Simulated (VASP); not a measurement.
# MgI2: relaxation of the atoms with r2SCAN

Crystal: MgI2.

```
Mg I
1.0
     4.27031    0.00000    0.00000
    -2.13516    3.69820    0.00000
     0.00000    0.00000    7.31183
Mg I
1 2
Cartesian
  0.0000 0.0000 0.0000
  0.0000 2.4655 1.6984
  2.1352 1.2327 5.6135
```

* Program: VASP 6.6.1
* Task: relaxation of the atoms
* Functional: r2SCAN
* Potentials or basis: VASP PAW PBE potentials, release 64 (Mg, I)
* Cutoff: 580 eV
* k mesh: 12 × 12 × 4
* Occupations: fermi-dirac, width 0.02 eV
* Spin: no spin polarisation
* Dipole correction: no
* Further INCAR settings: ALGO = Normal; EDIFF = 1e-07; IBRION = 2; EDIFFG = -0.01; NSW = 50

| Property | Result |
| --- | --- |
| Energy gained by relaxing | 6.0 meV/atom |
| Ionic steps | 4 |
| Pressure after relaxing | -0.8 GPa |
| Band gap on the k mesh | 4.19 eV (least direct gap 4.36 eV) |

Stress tensor (GPa, compression positive):
```
-1.14  0.00  0.00
 0.00 -1.14  0.00
 0.00  0.00 -0.22
```

The path:
| step | energy change (eV) | largest force (eV/Å) | pressure (GPa) |
| --- | --- | --- | --- |
| 1 | 0.0000 | 0.2905 | -1.62 |
| 2 | -0.0072 | 0.2258 | -1.45 |
| 3 | -0.0178 | 0.0231 | -0.90 |
| 4 | -0.0179 | 0.0007 | -0.84 |

Final structure:
```yaml
crystal:
  lattice:
    - [4.27031, 0.00000, 0.00000]
    - [-2.13516, 3.69820, 0.00000]
    - [0.00000, 0.00000, 7.31183]
  atoms:
    - { symbol: Mg, position: [0.00000, 0.00000, 0.00000] }
    - { symbol: I, position: [0.33333, 0.66667, 0.22396] }
    - { symbol: I, position: [0.66667, 0.33333, 0.77604] }
```

Levels at points of the mesh, in eV from the valence-band top:
| k point | band 6 | band 7 | band 8 | band 9 | band 10 | band 11 |
| --- | --- | --- | --- | --- | --- | --- |
| (0.00, 0.00, 0.00) | -0.08 | -0.08 | 0.00 | 4.36 | 5.43 | 7.17 |
| (0.50, 0.00, 0.00) | -1.27 | -0.60 | -0.40 | 4.23 | 6.08 | 6.41 |
| (0.00, 0.00, 0.50) | -0.38 | -0.12 | -0.12 | 5.07 | 5.47 | 7.07 |
| (0.50, 0.00, 0.50) | -1.00 | -0.57 | -0.50 | 4.20 | 6.03 | 6.48 |

It took 10 min on 4 MPI ranks on Intel(R) Xeon(R) Platinum 8259CL CPU @ 2.50GHz (Skylake/Cascade Lake), on a shared host, peak memory 0.39 GiB a rank.

Caveat: the PAW data sets were made with another functional, which shifts forces and pressure a little; spin-orbit coupling is left out, which moves the levels of the heavy elements. r2SCAN opens gaps a little over a GGA but as a rule still falls short of measured ones.
